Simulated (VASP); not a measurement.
# H2W8C8N in VASP: notebook, part 2 of 2

VASP 6.6.1. Earlier steps stand in the parts before.

**3. Single point, PBE**

INCAR

```
  ALGO = Normal
  EDIFF = 1E-7
  ENCUT = 520
  GGA = PE
  ISIF = 2
  ISMEAR = -1
  KPAR = 2
  LASPH = T
  LCHARG = T
  LREAL = Auto
  LVHAR = T
  LWAVE = F
  NBANDS = 90
  NELM = 60
  PREC = Accurate
  SIGMA = 0.05
```

KPOINTS

```
k-points
0
Gamma
  4 4 1
```

POSCAR

```
H2W8C8N
1.0
    5.6892800000      0.0000000000      0.0000000000
    0.0000000000      5.5877600000      0.0000000000
    0.0000000000      0.0000000000     17.1058840000
W C N H
8 8 1 2
Direct
    0.0000000000      0.0000000000      0.0584594200
    0.2596529643     -0.0052225530      0.2013541030
    0.0000000000      0.5000000000      0.0584594200
    0.2443827504      0.4976937738      0.2083698994
    0.5000000000      0.0000000000      0.0584594200
    0.7466959337      0.0021726087      0.2063283984
    0.5000000000      0.5000000000      0.0584594200
    0.7387698405      0.5081980788      0.2054062508
    0.0130225766      0.2480374663      0.1489247738
    0.4949617532      0.2493459116      0.2479802994
   -0.0058202758      0.7505072135      0.1510297073
    0.3319999597      0.7222835161      0.3068465287
    0.5053572138      0.2518964434      0.1507360588
    0.9925505626      0.2482000237      0.2470282172
    0.4907978376      0.7523665654      0.1428485200
    0.5648769274      0.7479916322      0.2803815199
    1.2379566801     -0.2014644925      0.3763884829
    1.0597340906     -0.1973972765      0.3801862341
    1.3212558189     -0.0659121939      0.4051067610
```

Potentials or basis: VASP PAW PBE potentials, release 64 (W_sv, C, N, H).

On the command line:

```sh
> cat potpaw_PBE.64/W_sv/POTCAR potpaw_PBE.64/C/POTCAR potpaw_PBE.64/N/POTCAR potpaw_PBE.64/H/POTCAR > POTCAR
> mpirun -np 2 vasp_std > vasp.out
```

OUTCAR:

```text
EDIFF = 1E-7
   ENCUT = 520
   GGA = PE
   ISIF = 2
   ISMEAR = -1
   LASPH = T
   LREAL = Auto
   NELM = 60
   PREC = Accurate

 ion  position               nearest neighbor table
   1  0.000  0.000  0.058-   9 2.08  11 2.11   3 2.79   3 2.79   5 2.84   5 2.84   2 2.86   6 2.91

   2  0.260  0.995  0.201-  10 2.11  15 2.14  13 2.18   9 2.19  11 2.21  14 2.22  12 2.40  16 2.60
                             6 2.77   4 2.78   5 2.80   4 2.81   1 2.86   6 2.92
   3  0.000  0.500  0.058-   9 2.09  11 2.11   1 2.79   1 2.79   7 2.84   7 2.84   4 2.92   8 2.92

[... 1139 lines left out ...]
  Total        7.2452088     15.0906285      0.6011913      0.5859382      0.0315811     -0.0291685
  in kB       21.3462166     44.4608064      1.7712617      1.7263221      0.0930459     -0.0859376
  external PRESSURE =      22.5260949 kB  Pullay stress =       0.0000000 kB

 VOLUME and BASIS-vectors are now :
 -----------------------------------------------------------------------------
  energy-cutoff  :      520.00
  volume of cell :      543.80
      direct lattice vectors                 reciprocal lattice vectors
     5.689280000  0.000000000  0.000000000     0.175769166  0.000000000  0.000000000
     0.000000000  5.587760000  0.000000000     0.000000000  0.178962590  0.000000000
     0.000000000  0.000000000 17.105884000     0.000000000  0.000000000  0.058459417

 POSITION                                       TOTAL-FORCE (eV/Angst)
 -----------------------------------------------------------------------------------
      0.00000      0.00000      1.00000        -0.075478     -0.093040      0.220718
      1.47724      5.55858      3.44434        -0.026514     -0.025472      0.023439
      0.00000      2.79388      1.00000        -0.130532      0.055893      0.629945
      1.39036      2.78099      3.56435        -0.017952      0.030135     -0.000756
      2.84464      0.00000      1.00000         0.066967      0.257772     -0.619328
      4.24816      0.01214      3.52943         0.016531     -0.029615      0.018675
[... 11 lines left out ...]
      0.33984      4.48475      6.50342         0.015659     -0.012027      0.009032
      1.82771      5.21946      6.92971         0.002289     -0.016463      0.003683
 -----------------------------------------------------------------------------------
    total drift:                               -0.008624     -0.002383      0.012376

  FREE ENERGIE OF THE ION-ELECTRON SYSTEM (eV)
  ---------------------------------------------------
  free  energy   TOTEN  =      -175.4498987300 eV

  energy  without entropy=     -175.3844443181  energy(sigma->0) =     -175.41717152
```

OSZICAR:

```text
N       E                     dE             d eps       ncg     rms          rms(c)
DAV:   1     0.173188126671E+04    0.17319E+04   -0.87298E+04  2160   0.155E+03
DAV:   2    -0.794455624818E+02   -0.18113E+04   -0.17768E+04  2100   0.462E+02
DAV:   3    -0.196096306147E+03   -0.11665E+03   -0.11382E+03  2192   0.114E+02
[... 25 lines left out ...]
DAV:  29    -0.175449896525E+03   -0.39439E-05   -0.37720E-07  1472   0.947E-04    0.212E-04
DAV:  30    -0.175449897963E+03   -0.14381E-05   -0.17349E-07  1384   0.535E-04    0.159E-04
DAV:  31    -0.175449898573E+03   -0.60968E-06   -0.10662E-07  1336   0.417E-04    0.101E-04
DAV:  32    -0.175449898696E+03   -0.12382E-06   -0.21363E-08  1272   0.277E-04    0.603E-05
DAV:  33    -0.175449898730E+03   -0.33517E-07   -0.53966E-09  1104   0.153E-04
   1 F= -.17544990E+03 E0= -.17541717E+03  d E =-.654544E-01
```

stdout:

```text
POSCAR found type information on POSCAR W C N H
 POSCAR found :  4 types and      19 ions
 scaLAPACK will be used
 LDA part: xc-table for (Slater+PW92), standard interpolation
 POSCAR, INCAR and KPOINTS ok, starting setup
 FFT: planning ... GRIDC
 FFT: planning ... GRID_SOFT
 FFT: planning ... GRID
 WAVECAR not read
 entering main loop
```

Wall time 8.9 min (2 MPI ranks of AMD EPYC 7R13 (Zen 3), shared host); peak memory 0.68 GiB.

Results:

- Free energy: -175.4499 eV
- Largest force: 0.674 eV/Å
- Band gap on the k mesh: zero (an odd number of electrons rules out a gap without spin polarisation)

Forces in eV/Å, atoms in the order of the input:
```
W   -0.075 -0.093  0.221
W   -0.027 -0.025  0.023
W   -0.131  0.056  0.630
W   -0.018  0.030 -0.001
W    0.067  0.258 -0.619
W    0.017 -0.030  0.019
W    0.140 -0.213 -0.454
W    0.025  0.019  0.011
C   -0.007  0.002 -0.016
C    0.001  0.001  0.060
C    0.002 -0.001  0.009
C   -0.029 -0.004  0.032
C   -0.003 -0.008 -0.040
C    0.017 -0.001  0.055
C    0.000 -0.017  0.026
C    0.044  0.011  0.014
N   -0.041  0.043  0.017
H    0.016 -0.012  0.009
H    0.002 -0.016  0.004
```

Levels at points of the mesh, in eV from the Fermi level:
```
           k point  band 72  band 73  band 74  band 75  band 76  band 77  band 78  band 79
(0.00, 0.00, 0.00)    -0.62    -0.54    -0.40    -0.11     0.16     0.36     0.72     1.24
(0.50, 0.00, 0.00)    -0.61    -0.42    -0.25    -0.23    -0.12    -0.02     0.36     0.62
(0.00, 0.50, 0.00)    -1.32    -0.74    -0.66    -0.22    -0.13     0.29     0.34     0.56
(0.50, 0.50, 0.00)    -0.85    -0.73    -0.59    -0.45    -0.31    -0.16     0.11     0.20
```

Caveat: there is no dipole correction, which matters where the two faces differ; spin-orbit coupling is left out, which moves the levels of the heavy elements; an odd number of electrons without spin polarisation forces a metal; a magnetic or distorted state may lie lower.

**4. Single point, PBE**

INCAR

```
SYSTEM = H2W8C8N
PREC = Accurate
ENCUT = 520
EDIFF = 1E-6
ISMEAR = -1
SIGMA = 0.05
LREAL = Auto
LASPH = .TRUE.
NELM = 80
ALGO = Normal
ISIF = 2
LWAVE = .FALSE.
LCHARG = .FALSE.
GGA = PE
NBANDS = 90
KPAR = 2
```

KPOINTS

```
Automatic mesh
0
G
  4 4 1
  0 0 0
```

POSCAR

```
H2W8C8N
1.0
    5.6892800000      0.0000000000      0.0000000000
    0.0000000000      5.5877600000      0.0000000000
    0.0000000000      0.0000000000     17.1058840000
W C N H
8 8 1 2
Direct
    0.0000000000      0.0000000000      0.0584594167
    0.2532139392     -0.0000703323      0.2053823702
    0.0000000000      0.5000000000      0.0584594167
    0.2530225266      0.5008099847      0.2053477037
    0.5000000000      0.0000000000      0.0584594167
    0.7382072951      0.0020076023      0.2019606236
    0.5000000000      0.5000000000      0.0584594167
    0.7443799567      0.5007799190      0.2054905201
    0.0035909641      0.2496044927      0.1537295003
    0.4458073781      0.2524009621      0.2772563523
   -0.0128705214      0.7506882901      0.1544740979
    0.3069281174      0.7497941930      0.3015810817
    0.5003225364      0.2490142741      0.1468791090
    0.6744656617      0.2707666399      0.3051772712
    0.4865032131      0.7502135024      0.1470263682
    0.5312584369      0.7494092445      0.2775839004
    0.7742074568      0.2077589231      0.3745504763
    0.6855356038      0.0944523387      0.4106316867
    0.9525764244      0.2005825232      0.3771462498
```

On the command line:

```sh
> cat potpaw_PBE.64/W_sv/POTCAR potpaw_PBE.64/C/POTCAR potpaw_PBE.64/N/POTCAR potpaw_PBE.64/H/POTCAR > POTCAR
> mpirun -np 2 vasp_std > vasp.out
```

It took 8.6 min on 2 MPI ranks of AMD EPYC 7R13 (Zen 3), shared host; peak memory 0.68 GiB.

Results (log left out):

```
Free energy            : -176.3782 eV
Largest force          : 1.107 eV/Å
Band gap on the k mesh : zero (an odd number of electrons rules out a gap without spin polarisation)
```

Forces in eV/Å, atoms in the order of the input:
```
W    0.092 -0.053  0.855
W   -0.031  0.017  0.017
W   -0.033  0.031  1.084
W   -0.034 -0.010  0.009
W    0.017 -0.043 -1.052
W    0.036  0.000  0.035
W   -0.076  0.059 -1.103
W    0.032  0.006  0.016
C   -0.009  0.002 -0.011
C   -0.028 -0.008  0.016
C    0.010 -0.002 -0.002
C   -0.074  0.001  0.073
C   -0.015  0.008  0.000
C    0.028  0.011  0.016
C    0.002  0.000  0.004
C    0.071 -0.004  0.008
N    0.030 -0.054  0.038
H    0.014  0.026 -0.007
H   -0.031  0.013  0.005
```

Levels at points of the mesh, in eV from the Fermi level:
| k point | band 71 | band 72 | band 73 | band 74 | band 75 | band 76 | band 77 | band 78 | band 79 | band 80 |
| --- | --- | --- | --- | --- | --- | --- | --- | --- | --- | --- |
| (0.00, 0.00, 0.00) | -0.77 | -0.46 | -0.20 | -0.19 | 0.02 | 0.30 | 0.57 | 0.64 | 0.79 | 1.42 |
| (0.50, 0.00, 0.00) | -1.23 | -0.95 | -0.60 | -0.22 | -0.13 | -0.12 | -0.07 | 0.32 | 0.80 | 1.03 |
| (0.00, 0.50, 0.00) | -1.62 | -1.19 | -0.62 | -0.37 | -0.26 | 0.05 | 0.16 | 0.63 | 0.69 | 0.81 |
| (0.50, 0.50, 0.00) | -1.21 | -1.19 | -0.72 | -0.48 | -0.43 | -0.33 | -0.30 | 0.09 | 0.27 | 0.43 |

Caveat: there is no dipole correction, which matters where the two faces differ; spin-orbit coupling is left out, which moves the levels of the heavy elements; an odd number of electrons without spin polarisation forces a metal; a magnetic or distorted state may lie lower.
